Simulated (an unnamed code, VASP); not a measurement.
One calculation of Mo3N2, two programs

```
Mo N
1.0
     4.21356    0.00000    0.00000
     0.00000    4.21356    0.00000
     0.00000    0.00000    4.21356
Mo N
3 2
Direct
  0.50000 0.00000 0.00000
  0.00000 0.50000 0.00000
  0.00000 0.00000 0.50000
  0.50000 0.50000 0.50000
  0.00000 0.00000 0.00000
```

Change from the starting cell: species swapped into the Tl2F3 type (Pm-3m, No. 221).

Alike in both runs: task single point; functional PBE; k mesh 4 × 4 × 4; occupations gaussian, width 0.1 eV; collinear spin.

```csv
,VASP,unnamed code
version,VASP 6.6.1,unnamed code
potentials or method,"VASP PAW PBE potentials, release 64 (Mo_sv, N)","scalar-relativistic, plane waves, PAW"
plane-wave cutoff (eV),520,420
valence electrons in the cell,52,52
```

VASP gave:

| Property | Result |
| --- | --- |
| gap on the k mesh at the Fermi level (eV) | none |
| pressure (GPa) | -24.1 |
| net moment per atom (μB) | 0.00 |

Question: What did the unnamed code give for the same quantities?

Answer: gap on the k mesh at the Fermi level (eV): none; pressure (GPa): -24.3; net moment per atom (μB): 0.00.

A gap of «none» marks a metal or a gap that the smearing closes. With one functional, cell and mesh, what is left measures potentials, basis and numerics. The unnamed code's warnings: seeded moment not kept.

The k mesh is coarse, so the values compare programs but aren't converged.

Time and hardware:

|  | VASP | unnamed code |
| --- | --- | --- |
| wall time | not given | 5.3 s |
| run on | 1 core | 1 thread |
| processor | Intel Xeon Platinum 8259CL (Skylake/Cascade Lake) | Arm Neoverse V2 |
| launch command | `mpirun -np 1 vasp_std > vasp.out` | `dft run input.yaml --threads 1 --pin off --max-ram 2560MiB --backend cpu --events-out ev --progress --plain --runs-dir out` |

Each time is that of a single run on a host shared with other jobs, which can slow it. A time includes anything else that the run computed. The unnamed code was a development build.
